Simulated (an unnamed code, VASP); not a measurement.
# CdO in VASP and in the unnamed code

```
Cd O
1.0
     0.00000    2.35300    2.35300
     2.35300    0.00000    2.35300
     2.35300    2.35300    0.00000
Cd O
1 1
Cartesian
  0.0000 0.0000 0.0000
  2.3530 2.3530 2.3530
```

Alike in both runs: task single point; functional r2SCAN; k mesh 10 × 10 × 10; occupations fermi-dirac, width 0.02 eV; no spin polarisation.

|  | VASP | unnamed code |
| --- | --- | --- |
| version | VASP 6.6.1 | unnamed code |
| potentials or method | VASP PAW PBE potentials, release 64 (Cd_sv_GW, O) | plane waves, PAW |
| plane-wave cutoff (eV) | 770 | 500 |
| valence electrons in the cell | 26 | 26 |

The unnamed code gave:

- pressure (GPa): 0.0

Problem. Which values does VASP return?

Solution. Pressure (GPa): -0.4.

VASP's potentials were made for PBE, not for r2SCAN. The functional is the same, so the differences come from potentials, cutoffs and numerics.

Time and hardware:

- unnamed code: 2.1 s of wall time on 2 threads of an Arm Neoverse V1, started by `dft run input.yaml --threads 2 --pin off --max-ram 3686MiB --backend cpu --events-out ev --progress --plain --runs-dir out`.

Each run was timed once on a shared host, so it is rough. A time includes anything else that the run computed. The unnamed code was a development build. These times show the scale of the cost.
